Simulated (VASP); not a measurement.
# CsPb2Br5 (I4/mcm) in VASP: further runs

The runs below take CsPb2Br5 through single point, with PBE.

All numbers are computed with VASP 6.6.1; they aren't measurements. Logs are shortened: lines on timing, memory, paths and dates and some standing lists are left out, and cuts for length are marked.

## Step 1: The cell of the first run

It takes space group I4/mcm (No. 140, tetragonal). The conventional cell has a = 8.433 Å, b = 8.433 Å, c = 14.732 Å, α = 90.00°, β = 90.00°, γ = 90.00°. Within 4.9 Å of Cs (site symmetry 422) lie 10 Br at 3.64 to 3.68 Å and 8 Pb at 4.85 Å. Pb (site symmetry m2m) has 8 Br at 2.96 to 3.30 Å and 1 Pb at 3.90 Å within 3.9 Å. Br (site symmetry 4/m) has 4 Pb at 3.16 Å and 2 Cs at 3.68 Å and 8 Br at 3.76 Å within 4.2 Å. Br (site symmetry m) has 3 Pb at 2.96 to 3.30 Å and 4 Br at 3.60 to 3.92 Å and 2 Cs at 3.64 Å within 4.0 Å.

## Step 2: Single point, PBE (32.74 Å³/atom)

The input, INCAR:

```
PREC = Accurate ; ENCUT = 520
EDIFF = 1E-6 ; ISMEAR = 0
SIGMA = 0.02 ; LREAL = Auto
LASPH = T ; NELM = 100
ALGO = Normal ; ISIF = 2
LWAVE = F ; LCHARG = F
GGA = PE ; NBANDS = 86
```

The input, KPOINTS:

```
Automatic mesh
0
Gamma
  4 4 4
```

The input, POSCAR:

```
CsPb2Br5
1.0
   -4.2164239252      4.2164239252      7.3661239616
    4.2164239252     -4.2164239252      7.3661239616
    4.2164239252      4.2164239252     -7.3661239616
Cs Pb Br
2 4 10
Direct
    0.7500000000      0.7500000000      0.0000000000
    0.2500000000      0.2500000000      0.0000000000
    0.6633866300      0.8366133700      0.5000000000
    0.3366133700      0.1633866300      0.5000000000
    0.8366133700      0.3366133700      0.1732267399
    0.1633866300      0.6633866300      0.8267732601
    0.5000000000      0.5000000000      0.0000000000
    0.0000000000      0.0000000000      0.0000000000
    0.7161561645      0.5180414999      0.5000000000
    0.2838438355      0.4819585001      0.5000000000
    0.0180414999      0.2161561645      0.5000000000
    0.9819585001      0.7838438355      0.5000000000
    0.5180414999      0.0180414999      0.8018853354
    0.4819585001      0.9819585001      0.1981146646
    0.2161561645      0.7161561645      0.1981146646
    0.7838438355      0.2838438355      0.8018853354
```

Potentials or basis: VASP PAW PBE potentials, release 64 (Cs_sv, Pb_d, Br).

Launch:

```console
cat potpaw_PBE.64/Cs_sv/POTCAR potpaw_PBE.64/Pb_d/POTCAR potpaw_PBE.64/Br/POTCAR > POTCAR
mpirun -np 1 vasp_std > vasp.out
```

OUTCAR:

```text
PREC = Accurate
   ENCUT = 520
   EDIFF = 1E-6
   ISMEAR = 0
   LREAL = Auto
   LASPH = T
   NELM = 100
   ISIF = 2
   GGA = PE

 ion  position               nearest neighbor table
   1  0.750  0.750  0.000-
   2  0.250  0.250  0.000-
   3  0.663  0.837  0.500-   9 2.96  12 2.96   8 3.16   7 3.16  14 3.30  15 3.30  16 3.30  13 3.30
                             4 3.90
   4  0.337  0.163  0.500-  10 2.96  11 2.96   7 3.16   8 3.16  14 3.30  15 3.30  16 3.30  13 3.30
                             3 3.90
   5  0.837  0.337  0.173-  16 2.96  13 2.96   7 3.16   8 3.16  10 3.30  12 3.30  11 3.30   9 3.30
                             6 3.90
   6  0.163  0.663  0.827-  15 2.96  14 2.96   7 3.16   8 3.16   9 3.30  11 3.30  10 3.30  12 3.30
                             5 3.90
   7  0.500  0.500  0.000-   5 3.16   6 3.16   3 3.16   4 3.16
   8  0.000  0.000  0.000-   5 3.16   6 3.16   4 3.16   3 3.16
   9  0.716  0.518  0.500-   3 2.96   6 3.30   5 3.30
  10  0.284  0.482  0.500-   4 2.96   5 3.30   6 3.30
  11  0.018  0.216  0.500-   4 2.96   6 3.30   5 3.30
  12  0.982  0.784  0.500-   3 2.96   5 3.30   6 3.30
  13  0.518  0.018  0.802-   5 2.96   4 3.30   3 3.30
  14  0.482  0.982  0.198-   6 2.96   4 3.30   3 3.30
  15  0.216  0.716  0.198-   6 2.96   4 3.30   3 3.30
  16  0.784  0.284  0.802-   5 2.96   4 3.30   3 3.30

  LATTYP: Found a body centered tetragonal cell.
 ALAT       =     8.4328478504
 C/A-ratio  =     1.7470074386

  Lattice vectors:

 A1 = (  -4.2164239252,   4.2164239252,   7.3661239616)
 A2 = (   4.2164239252,  -4.2164239252,   7.3661239616)
 A3 = (   4.2164239252,   4.2164239252,  -7.3661239616)

Analysis of symmetry for initial positions (statically):
=====================================================================
 Subroutine PRICEL returns:
 Original cell was already a primitive cell.

 Routine SETGRP: Setting up the symmetry group for a
 body centered tetragonal supercell.

 Subroutine GETGRP returns: Found 16 space group operations
 (whereof  8 operations were pure point group operations)
 out of a pool of 16 trial point group operations.

The static configuration has the point symmetry C_4h.
 The point group associated with its full space group is D_4h.

Analysis of symmetry for dynamics (positions and initial velocities):
=====================================================================
 Subroutine PRICEL returns:
 Original cell was already a primitive cell.

 Routine SETGRP: Setting up the symmetry group for a
[... 128 lines left out ...]
   NFREE  =      0    steps in history (QN), initial steepest desc. (CG)
   ISIF   =      2    stress and relaxation
   ISYM   =      2    0-nonsym 1-usesym 2-fastsym
   POTIM  = 0.5000    time-step for ionic-motion
   TEBEG  =    0.0;   TEEND  =   0.0 temperature during run
   PSTRESS=    0.0 pullay stress
   NELECT =     144.0000    total number of electrons
   NUPDOWN=      -1.0000    fix difference up-down
   EMIN   =  10.00;   EMAX   =-10.00  energy-range for DOS
   EFERMI =   0.00;   METHOD = LEGACY
   ISMEAR =     0;   SIGMA  =   0.02  broadening in eV -4-tet -1-fermi 0-gaus
   EFERMI_NEDOS =   21; number of points for ismear=-14 and -15
   IALGO  =     38    algorithm
   IMIX   =      4    mixing-type and parameters
     AMIX     =   0.40;   BMIX     =  1.00
     AMIX_MAG =   1.60;   BMIX_MAG =  1.00
  volume/ion in A,a.u.               =      32.74       220.93
  Fermi-wavevector in a.u.,A,eV,Ry     =   1.064469  2.011555 15.416692  1.133095
  Thomas-Fermi vector in A             =   2.199989
   LORBIT       =      0    0 simple, 1 ext, 2 COOP (PROOUT), +10 PAW based schemes
   GGA     = PE    functional components
   LHFCALC =     F    Hartree Fock is set to
   AEXX    =    0.0000 exact exchange contribution
   IVDW    =     0    specifies the selected vdW correction
   LEPSILON=     F    determine dielectric tensor
   LRPA    =     F    only Hartree local field effects (RPA)
 non-spin polarized calculation
 Gauss-broadening in eV      SIGMA  =   0.02
  energy-cutoff  :      520.00
  volume of cell :      523.83
 maximum number of plane-waves:     14155
   NGX = 35   NGY = 35   NGZ = 35

 number of electron     144.0000006 magnetization

 Free energy of the ion-electron system (eV)
  ---------------------------------------------------
  ext. energy  EPLUGINS =         0.00000000
  ---------------------------------------------------
  free energy    TOTEN  =       -50.80436164 eV

  energy without entropy =      -50.80436164  energy(sigma->0) =      -50.80436164

 E-fermi :   1.4631     XC(G=0):  -8.6365

 val. band max:        1.3104892577   @ k =  -0.2500   0.2500   0.2500
 cond. band min:       4.3331270354   @ k =   0.5000   0.5000   0.5000
 fundamental gap:      3.0226377777
 Fermi energy:         1.4631386602

 k-point     1 :       0.0000    0.0000    0.0000
  band No.  band energies     occupation
      1     -18.0830      2.00000
      2     -18.0774      2.00000
      3     -14.4911      2.00000
      4     -14.4855      2.00000
      5     -14.4533      2.00000
      6     -14.4452      2.00000
[... 1120 lines left out ...]
     83       6.7245      0.00000
     84       6.7245      0.00000
 [bands above 84 left out]

------------------------ aborting loop because EDIFF is reached ----------------------------------------

  FORCE on cell =-STRESS in cart. coord.  units (eV):
  Direction    XX          YY          ZZ          XY          YZ          ZX
  --------------------------------------------------------------------------------------
  -------------------------------------------------------------------------------------
  Total        6.2715325      6.2715325      6.3311916      0.0000000      0.0000000      0.0000000
  in kB       19.1821245     19.1821245     19.3645982      0.0000000      0.0000000      0.0000000
  external PRESSURE =      19.2429491 kB  Pullay stress =       0.0000000 kB

 VOLUME and BASIS-vectors are now :
 -----------------------------------------------------------------------------
  energy-cutoff  :      520.00
  volume of cell :      523.83
      direct lattice vectors                 reciprocal lattice vectors
    -4.216423925  4.216423925  7.366123962     0.000000000  0.118583902  0.067878304
     4.216423925 -4.216423925  7.366123962     0.118583902  0.000000000  0.067878304
     4.216423925  4.216423925 -7.366123962     0.118583902  0.118583902  0.000000000

 POSITION                                       TOTAL-FORCE (eV/Angst)
 -----------------------------------------------------------------------------------
      0.00000      0.00000     11.04919         0.000000     -0.000000      0.000000
      0.00000      0.00000      3.68306         0.000000      0.000000      0.000000
      2.83861      1.37781      7.36612         0.002685     -0.002685      0.000000
      1.37781      2.83861      0.00000        -0.002685      0.002685      0.000000
     -1.37781      2.83861      7.36612         0.002685      0.002685      0.000000
      5.59424      1.37781     -0.00000        -0.002685     -0.002685      0.000000
[... 8 lines left out ...]
      2.94355     -1.27288      5.40819        -0.000872     -0.000872     -0.005238
      1.27288      5.48930      1.95793         0.000872      0.000872      0.005238
 -----------------------------------------------------------------------------------
    total drift:                               -0.000000     -0.000000      0.000000

  FREE ENERGIE OF THE ION-ELECTRON SYSTEM (eV)
  ---------------------------------------------------
  free  energy   TOTEN  =       -50.8043616380 eV

  energy  without entropy=      -50.8043616380  energy(sigma->0) =      -50.80436164
```

stdout:

```text
POSCAR found type information on POSCAR CsPbBr
 POSCAR found :  3 types and      16 ions
 scaLAPACK will be used
 LDA part: xc-table for (Slater+PW92), standard interpolation
 POSCAR, INCAR and KPOINTS ok, starting setup
 FFT: planning ... GRIDC
 FFT: planning ... GRID_SOFT
 FFT: planning ... GRID
 WAVECAR not read
 entering main loop
```

It took 16 min on 1 thread of Intel Xeon Platinum 8259CL at 2.50GHz (Skylake/Cascade Lake), shared host; peak memory 0.9 GiB.

Results:

```yaml
Free_energy: -50.8044 eV
Pressure: 1.9 GPa
Largest_force: 0.005 eV/Å
Band_gap_on_the_k_mesh: 3.02 eV (least direct gap 3.25 eV)
```

Forces in eV/Å, atoms in the order of the input:
```
Cs   0.000  0.000  0.000
Cs   0.000  0.000  0.000
Pb   0.003 -0.003  0.000
Pb  -0.003  0.003  0.000
Pb   0.003  0.003  0.000
Pb  -0.003 -0.003  0.000
Br   0.000  0.000  0.000
Br   0.000  0.000  0.000
Br   0.001 -0.001 -0.005
Br  -0.001  0.001  0.005
Br  -0.001  0.001 -0.005
Br   0.001 -0.001  0.005
Br   0.001  0.001 -0.005
Br  -0.001 -0.001  0.005
Br  -0.001 -0.001 -0.005
Br   0.001  0.001  0.005
```

Caveat: spin-orbit coupling is left out, which moves the levels of the heavy elements.

## Step 3: Single point, PBE (34.97 Å³/atom)

This run uses another cell than the first one, of 34.97 Å³/atom.

The input, INCAR:

```
PREC = Accurate ; ENCUT = 520
EDIFF = 1E-6 ; ISMEAR = 0
SIGMA = 0.02 ; LREAL = Auto
LASPH = True ; NELM = 80
ALGO = Normal ; ISIF = 2
LWAVE = False ; LCHARG = False
GGA = PE ; NBANDS = 86
```

The input, KPOINTS:

```
regular mesh
0
Gamma
  4 4 4
```

The input, POSCAR:

```
CsPb2Br5
1.0
   -4.2634829659      4.2634829659      7.6956211265
    4.2634829659     -4.2634829659      7.6956211265
    4.2634829659      4.2634829659     -7.6956211265
Cs Pb Br
2 4 10
Direct
    0.7500000000      0.7500000000      0.0000000000
    0.2500000000      0.2500000000      0.0000000000
    0.6663552816      0.8336447184      0.5000000000
    0.3336447184      0.1663552816      0.5000000000
    0.8336447184      0.3336447184      0.1672894368
    0.1663552816      0.6663552816      0.8327105632
    0.5000000000      0.5000000000      0.0000000000
    0.0000000000      0.0000000000      0.0000000000
    0.7195603693      0.5242862978      0.5000000000
    0.2804396307      0.4757137022      0.5000000000
    0.0242862978      0.2195603693      0.5000000000
    0.9757137022      0.7804396307      0.5000000000
    0.5242862978      0.0242862978      0.8047259285
    0.4757137022      0.9757137022      0.1952740715
    0.2195603693      0.7195603693      0.1952740715
    0.7804396307      0.2804396307      0.8047259285
```

Potentials or basis: VASP PAW PBE potentials, release 64 (Cs_sv, Pb_d, Br).

Launch:

```console
cat potpaw_PBE.64/Cs_sv/POTCAR potpaw_PBE.64/Pb_d/POTCAR potpaw_PBE.64/Br/POTCAR > POTCAR
mpirun -np 1 vasp_std > vasp.out
```

It took 56 min on 1 thread of Intel Xeon 8259CL, shared host; peak memory 1.1 GiB.

The run converged. Its results:

```yaml
Free_energy: -51.0960 eV
Pressure: 0.7 GPa
Largest_force: 0.011 eV/Å
Band_gap_on_the_k_mesh: 3.06 eV (least direct gap 3.23 eV)
```

Forces in eV/Å, atoms in the order of the input:
```
Cs   0.000  0.000  0.000
Cs   0.000  0.000  0.000
Pb   0.008 -0.008  0.000
Pb  -0.008  0.008  0.000
Pb   0.008  0.008  0.000
Pb  -0.008 -0.008  0.000
Br   0.000  0.000  0.000
Br   0.000  0.000  0.000
Br  -0.001  0.001  0.002
Br   0.001 -0.001 -0.002
Br   0.001 -0.001  0.002
Br  -0.001  0.001 -0.002
Br  -0.001 -0.001  0.002
Br   0.001  0.001 -0.002
Br   0.001  0.001  0.002
Br  -0.001 -0.001 -0.002
```

Levels at points of the mesh, in eV from the valence-band top:
```csv
k point,band 69,band 70,band 71,band 72,band 73,band 74,band 75,band 76
"(0.00, 0.00, 0.00)",-0.49,-0.32,-0.32,-0.29,3.09,3.56,3.67,3.70
"(0.50, 0.00, 0.00)",-0.41,-0.41,-0.04,-0.04,3.78,3.78,3.90,3.90
"(0.50, 0.50, 0.00)",-0.34,-0.28,-0.26,-0.25,3.27,3.29,3.78,3.91
"(0.50, 0.50, 0.50)",-0.29,-0.25,-0.25,-0.18,3.06,3.30,3.37,3.83
```

Caveat: spin-orbit coupling is left out, which moves the levels of the heavy elements. A k mesh can miss the band edges.

## Step 4: Single point, PBE

This run uses another cell than the first one, of 35.50 Å³/atom.

The input, INCAR:

```
SYSTEM = CsPb2Br5
  ALGO = Normal
  EDIFF = 1E-6
  ENCUT = 520
  GGA = PE
  ISIF = 2
  ISMEAR = 0
  KPAR = 4
  LASPH = .TRUE.
  LCHARG = .FALSE.
  LREAL = Auto
  LWAVE = .FALSE.
  NBANDS = 86
  NELM = 80
  PREC = Accurate
  SIGMA = 0.1
```

The input, KPOINTS:

```
k-points
0
G
  4 4 4
  0 0 0
```

The input, POSCAR:

```
CsPb2Br5
1.0
   -4.2686127600      4.2686127600      7.7929529800
    4.2686127600     -4.2686127600      7.7929529800
    4.2686127600      4.2686127600     -7.7929529800
Cs Pb Br
2 4 10
Direct
    0.7500000000      0.7500000000      0.0000000000
    0.2500000000      0.2500000000      0.0000000000
    0.6674201900      0.8325798100      0.5000000000
    0.3325798100      0.1674201900      0.5000000000
    0.8325798100      0.3325798100      0.1651596200
    0.1674201900      0.6674201900      0.8348403800
    0.5000000000      0.5000000000      0.0000000000
    0.0000000000      0.0000000000      0.0000000000
    0.7198828200      0.5273875800      0.5000000000
    0.2801171800      0.4726124200      0.5000000000
    0.0273875800      0.2198828200      0.5000000000
    0.9726124200      0.7801171800      0.5000000000
    0.5273875800      0.0273875800      0.8075047600
    0.4726124200      0.9726124200      0.1924952400
    0.2198828200      0.7198828200      0.1924952400
    0.7801171800      0.2801171800      0.8075047600
```

Launch:

```console
cat potpaw_PBE.64/Cs_sv/POTCAR potpaw_PBE.64/Pb_d/POTCAR potpaw_PBE.64/Br/POTCAR > POTCAR
mpirun -np 4 vasp_std > vasp.out
```

Wall time 7.8 min (4 MPI ranks of Intel Xeon 6975P-C (Granite Rapids), shared host); peak memory 1.2 GiB.

Results (log left out):

- Free energy: -51.1264 eV
- Pressure: 0.7 GPa
- Largest force: 0.057 eV/Å
- Band gap on the k mesh: 3.06 eV (least direct gap 3.21 eV)

Forces in eV/Å, atoms in the order of the input:
```
Cs   0.000  0.000  0.000
Cs   0.000  0.000  0.000
Pb   0.039 -0.039  0.000
Pb  -0.039  0.039  0.000
Pb   0.039  0.039  0.000
Pb  -0.039 -0.039  0.000
Br   0.000  0.000  0.000
Br   0.000  0.000  0.000
Br  -0.027  0.027 -0.042
Br   0.027 -0.027  0.042
Br   0.027 -0.027 -0.042
Br  -0.027  0.027  0.042
Br  -0.027 -0.027 -0.042
Br   0.027  0.027  0.042
Br   0.027  0.027 -0.042
Br  -0.027 -0.027  0.042
```

Levels at points of the mesh, in eV from the valence-band top:
| k point | band 69 | band 70 | band 71 | band 72 | band 73 | band 74 | band 75 | band 76 |
| --- | --- | --- | --- | --- | --- | --- | --- | --- |
| (0.00, 0.00, 0.00) | -0.49 | -0.30 | -0.30 | -0.24 | 3.09 | 3.57 | 3.71 | 3.74 |
| (0.50, 0.00, 0.00) | -0.38 | -0.38 | -0.03 | -0.03 | 3.81 | 3.81 | 3.93 | 3.93 |
| (0.50, 0.50, 0.00) | -0.32 | -0.27 | -0.25 | -0.24 | 3.28 | 3.31 | 3.82 | 3.97 |
| (0.50, 0.50, 0.50) | -0.30 | -0.25 | -0.25 | -0.14 | 3.06 | 3.33 | 3.39 | 3.88 |

Caveat: spin-orbit coupling is left out, which moves the levels of the heavy elements.

## Step 5: The runs side by side

```tsv
cell	smearing	gap on the mesh (eV)	pressure (GPa)	largest force (eV/Å)
a = 9.477 Å, angles 127.2, 127.2, 78.0°, 16 atoms, atomic positions A	gaussian 0.02 eV	3.02	1.9	0.01
a = 9.776 Å, angles 128.3, 128.3, 76.2°, 16 atoms, atomic positions B	gaussian 0.02 eV	3.06	0.7	0.01
a = 9.858 Å, angles 128.7, 128.7, 75.5°, 16 atoms, atomic positions C	gaussian 0.1 eV	3.06	0.7	0.06
```

Alike in all rows: task single point; level PBE; potentials or basis VASP PAW PBE potentials, release 64 (Cs_sv, Pb_d, Br); no spin polarisation; k mesh 4 × 4 × 4; cutoff (eV) 520.

Caveats: spin-orbit coupling is left out, which moves the levels of the heavy elements.

Absolute energies hang on the potentials; compare differences alone.
